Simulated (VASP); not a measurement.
# ZnO (P6_3mc) in VASP: single point with LDA

Aim: the single point of ZnO with LDA.

Everything below comes from runs of VASP 6.6.1. Logs are shortened: lines on timing, memory, paths and dates and some standing lists are left out, and cuts for length are marked.

## 1. The cell of the first run

It takes space group P6_3mc (No. 186, hexagonal). Conventional cell: a = 3.249 Å, b = 3.249 Å, c = 5.206 Å, α = 90.00°, β = 90.00°, γ = 120.00°. Within 2.6 Å of Zn (site symmetry 3m) lie 4 O at 1.97 to 1.98 Å. Within 2.6 Å of O (site symmetry 3m) lie 4 Zn at 1.97 to 1.98 Å.

## 2. Single point, LDA

Input file INCAR:

```
  PREC = Accurate
  ENCUT = 600
  EDIFF = 1E-6
  ISMEAR = 0
  SIGMA = 0.01
  LREAL = F
  LASPH = T
  NELM = 120
  ALGO = Normal
  ISIF = 2
  LWAVE = F
  LCHARG = F
  NBANDS = 46
  GGA_COMPAT = F
```

Input file KPOINTS:

```
regular mesh
0
Gamma
  2 4 3
```

Input file POSCAR:

```
ZnO
1.0
    6.4986159976      0.0000000014      0.0000000000
   -1.6246539988      2.8139832707      0.0000000000
    0.0000000000      0.0000000000      5.2057090000
Zn O
4 4
Direct
    0.1666666667      0.6666666667      0.5000000000
    0.3333333333      0.3333333333      0.0000000000
    0.6666666667      0.6666666667      0.5000000000
    0.8333333333      0.3333333333      0.0000000000
    0.3333333333      0.3333333333      0.3790100000
    0.1666666667      0.6666666667      0.8790100000
    0.8333333333      0.3333333333      0.3790100000
    0.6666666667      0.6666666667      0.8790100000
```

Potentials or basis: VASP PAW LDA potentials, release 64 (Zn, O).

On the command line:

```bash
> cat potpaw_LDA.64/Zn/POTCAR potpaw_LDA.64/O/POTCAR > POTCAR
> mpirun -np 1 vasp_std > vasp.out
```

OUTCAR:

```text
PREC = Accurate
   ENCUT = 600
   EDIFF = 1E-6
   ISMEAR = 0
   LREAL = F
   LASPH = T
   NELM = 120
   ISIF = 2

 ion  position               nearest neighbor table
   1  0.167  0.667  0.500-   6 1.97   5 1.98   5 1.98   7 1.98
   2  0.333  0.333  0.000-   5 1.97   6 1.98   6 1.98   8 1.98
   3  0.667  0.667  0.500-   8 1.97   7 1.98   7 1.98   5 1.98
   4  0.833  0.333  0.000-   7 1.97   8 1.98   8 1.98   6 1.98
   5  0.333  0.333  0.379-   2 1.97   1 1.98   1 1.98   3 1.98
   6  0.167  0.667  0.879-   1 1.97   2 1.98   2 1.98   4 1.98
   7  0.833  0.333  0.379-   4 1.97   3 1.98   3 1.98   1 1.98
   8  0.667  0.667  0.879-   3 1.97   4 1.98   4 1.98   2 1.98

  Warning from LATTYP: Monoclinic adjustment (A1->A3, A2->A1, A3->A2)!
  LATTYP: Found a simple orthorhombic cell.
 ALAT       =     3.2493079977
 B/A-ratio  =     1.6020977401
 C/A-ratio  =     1.7320508084

  Lattice vectors:

 A1 = (  -1.6246539988,   2.8139832707,   0.0000000000)
 A2 = (   0.0000000000,   0.0000000000,   5.2057090000)
 A3 = (   4.8739619988,   2.8139832721,   0.0000000000)

Analysis of symmetry for initial positions (statically):
=====================================================================
 Subroutine PRICEL returns following result:

  LATTYP: Found a hexagonal cell.
 ALAT       =     3.2493079988
 C/A-ratio  =     1.6020977396

  Lattice vectors:

 A1 = (   3.2493079988,   0.0000000007,   0.0000000000)
 A2 = (  -1.6246539988,   2.8139832707,   0.0000000000)
 A3 = (   0.0000000000,   0.0000000000,   5.2057090000)

   2 primitive cells build up your supercell.

 Routine SETGRP: Setting up the symmetry group for a
 simple orthorhombic supercell.

 Subroutine GETGRP returns: Found  4 space group operations
 (whereof  2 operations were pure point group operations)
 out of a pool of  8 trial point group operations.

The static configuration has the point symmetry C_1h.
 The point group associated with its full space group is C_2v.

Analysis of symmetry for dynamics (positions and initial velocities):
=====================================================================
 Subroutine PRICEL returns following result:

  LATTYP: Found a hexagonal cell.
 ALAT       =     3.2493079988
 C/A-ratio  =     1.6020977396

  Lattice vectors:

 A1 = (   3.2493079988,   0.0000000007,   0.0000000000)
 A2 = (  -1.6246539988,   2.8139832707,   0.0000000000)
 A3 = (   0.0000000000,   0.0000000000,   5.2057090000)

[... 103 lines left out ...]
   IBRION =     -1    ionic relax: 0-MD 1-quasi-New 2-CG
   NFREE  =      0    steps in history (QN), initial steepest desc. (CG)
   ISIF   =      2    stress and relaxation
   ISYM   =      2    0-nonsym 1-usesym 2-fastsym
   POTIM  = 0.5000    time-step for ionic-motion
   TEBEG  =    0.0;   TEEND  =   0.0 temperature during run
   PSTRESS=    0.0 pullay stress
   NELECT =      72.0000    total number of electrons
   NUPDOWN=      -1.0000    fix difference up-down
   EMIN   =  10.00;   EMAX   =-10.00  energy-range for DOS
   EFERMI =   0.00;   METHOD = LEGACY
   ISMEAR =     0;   SIGMA  =   0.01  broadening in eV -4-tet -1-fermi 0-gaus
   EFERMI_NEDOS =   21; number of points for ismear=-14 and -15
   IALGO  =     38    algorithm
   IMIX   =      4    mixing-type and parameters
     AMIX     =   0.40;   BMIX     =  1.00
     AMIX_MAG =   1.60;   BMIX_MAG =  1.00
  volume/ion in A,a.u.               =      11.90        80.30
  Fermi-wavevector in a.u.,A,eV,Ry     =   1.491574  2.818667 30.270160  2.224794
  Thomas-Fermi vector in A             =   2.604212
   LORBIT       =      0    0 simple, 1 ext, 2 COOP (PROOUT), +10 PAW based schemes
   GGA     = CA    functional components
   LHFCALC =     F    Hartree Fock is set to
   AEXX    =    0.0000 exact exchange contribution
   IVDW    =     0    specifies the selected vdW correction
   LEPSILON=     F    determine dielectric tensor
   LRPA    =     F    only Hartree local field effects (RPA)
 non-spin polarized calculation
 Gauss-broadening in eV      SIGMA  =   0.01
  energy-cutoff  :      600.00
  volume of cell :       95.20
 maximum number of plane-waves:      3198
 NGX is ok and might be reduce to    54
   NGX = 25   NGY = 13   NGZ = 21

 number of electron      72.0000020 magnetization

 Free energy of the ion-electron system (eV)
  ---------------------------------------------------
  ext. energy  EPLUGINS =         0.00000000
  ---------------------------------------------------
  free energy    TOTEN  =       -42.20198672 eV

  energy without entropy =      -42.20198672  energy(sigma->0) =      -42.20198672

 E-fermi :   1.0094     XC(G=0): -11.4607

 val. band max:        0.8887693897   @ k =   0.0000   0.0000   0.0000
 cond. band min:       1.6217689977   @ k =   0.0000   0.0000   0.0000
 fundamental gap:      0.7329996081
 Fermi energy:         1.0094327160

 k-point     1 :       0.0000    0.0000    0.0000
  band No.  band energies     occupation
      1     -16.9111      2.00000
      2     -16.1841      2.00000
      3     -16.1327      2.00000
      4     -15.9454      2.00000
      5      -5.1207      2.00000
      6      -4.9193      2.00000
[... 479 lines left out ...]
     45      10.6678      0.00000
     46      10.6678      0.00000

------------------------ aborting loop because EDIFF is reached ----------------------------------------

  FORCE on cell =-STRESS in cart. coord.  units (eV):
  Direction    XX          YY          ZZ          XY          YZ          ZX
  --------------------------------------------------------------------------------------
  -------------------------------------------------------------------------------------
  Total       -4.0093798     -4.0089204     -3.1042509     -0.0003979      0.0000000     -0.0000000
  in kB      -67.4785131    -67.4707810    -52.2450463     -0.0066962      0.0000000     -0.0000000
  external PRESSURE =     -62.3981135 kB  Pullay stress =       0.0000000 kB

 VOLUME and BASIS-vectors are now :
 -----------------------------------------------------------------------------
  energy-cutoff  :      600.00
  volume of cell :       95.20
      direct lattice vectors                 reciprocal lattice vectors
     6.498615998  0.000000001  0.000000000     0.153878918  0.088842035  0.000000000
    -1.624653999  2.813983271  0.000000000    -0.000000000  0.355368140  0.000000000
     0.000000000  0.000000000  5.205709000     0.000000000  0.000000000  0.192096792

 POSITION                                       TOTAL-FORCE (eV/Angst)
 -----------------------------------------------------------------------------------
      0.00000      1.87599      2.60285        -0.000082     -0.000047     -0.051457
      1.62465      0.93799      0.00000         0.000082      0.000047     -0.051457
      3.24931      1.87599      2.60285        -0.000082     -0.000047     -0.051457
      4.87396      0.93799      0.00000         0.000082      0.000047     -0.051457
      1.62465      0.93799      1.97302         0.000052      0.000030      0.051457
      0.00000      1.87599      4.57587        -0.000052     -0.000030      0.051457
      4.87396      0.93799      1.97302         0.000052      0.000030      0.051457
      3.24931      1.87599      4.57587        -0.000052     -0.000030      0.051457
 -----------------------------------------------------------------------------------
    total drift:                                0.000000      0.000000     -0.001307

  FREE ENERGIE OF THE ION-ELECTRON SYSTEM (eV)
  ---------------------------------------------------
  free  energy   TOTEN  =       -42.2019867242 eV

  energy  without entropy=      -42.2019867242  energy(sigma->0) =      -42.20198672
```

OSZICAR:

```text
N       E                     dE             d eps       ncg     rms          rms(c)
DAV:   1     0.791257542778E+03    0.79126E+03   -0.37991E+04   920   0.252E+03
DAV:   2     0.808997936653E+02   -0.71036E+03   -0.67416E+03   920   0.572E+02
DAV:   3    -0.416016676862E+02   -0.12250E+03   -0.11972E+03   988   0.210E+02
DAV:   4    -0.482827936372E+02   -0.66811E+01   -0.66305E+01  1088   0.513E+01
DAV:   5    -0.483450220816E+02   -0.62228E-01   -0.62201E-01   996   0.526E+00    0.204E+01
DAV:   6    -0.420020919925E+02    0.63429E+01   -0.17526E+01  1484   0.698E+01    0.129E+01
DAV:   7    -0.423386897581E+02   -0.33660E+00   -0.56705E+00   942   0.188E+01    0.768E+00
DAV:   8    -0.423406136789E+02   -0.19239E-02   -0.16975E+00  1232   0.914E+00    0.270E+00
DAV:   9    -0.421948077557E+02    0.14581E+00   -0.34526E-01  1438   0.839E+00    0.572E-01
DAV:  10    -0.422021743615E+02   -0.73666E-02   -0.12760E-01   962   0.186E+00    0.152E-01
DAV:  11    -0.422020468516E+02    0.12751E-03   -0.28921E-03  1048   0.395E-01    0.705E-02
DAV:  12    -0.422019953799E+02    0.51472E-04   -0.31537E-04  1046   0.313E-01    0.281E-02
DAV:  13    -0.422019922607E+02    0.31192E-05   -0.11708E-04  1292   0.119E-01    0.208E-02
DAV:  14    -0.422019865169E+02    0.57438E-05   -0.18801E-05  1124   0.337E-02    0.653E-03
DAV:  15    -0.422019867242E+02   -0.20729E-06   -0.11658E-06   638   0.105E-02
   1 F= -.42201987E+02 E0= -.42201987E+02  d E =-.275528E-66
```

Run time: 51 s. Hardware: 1 thread of Intel Xeon Platinum 8259CL at 2.50GHz (Skylake/Cascade Lake), shared host; peak memory 0.21 GiB.

Results:

| Item | Value |
| --- | --- |
| Free energy | -42.2020 eV |
| Pressure | -6.2 GPa |
| Largest force | 0.051 eV/Å |
| Band gap on the k mesh | 0.73 eV |

Forces in eV/Å, atoms in the order of the input:
```
Zn   0.000  0.000 -0.051
Zn   0.000  0.000 -0.051
Zn   0.000  0.000 -0.051
Zn   0.000  0.000 -0.051
O    0.000  0.000  0.051
O    0.000  0.000  0.051
O    0.000  0.000  0.051
O    0.000  0.000  0.051
```

Caveat: the k points lie up to 0.56 Å⁻¹ apart; semilocal functionals underestimate gaps, and a narrow one can read as zero. As with any semilocal functional, this LDA gap is likely too small.
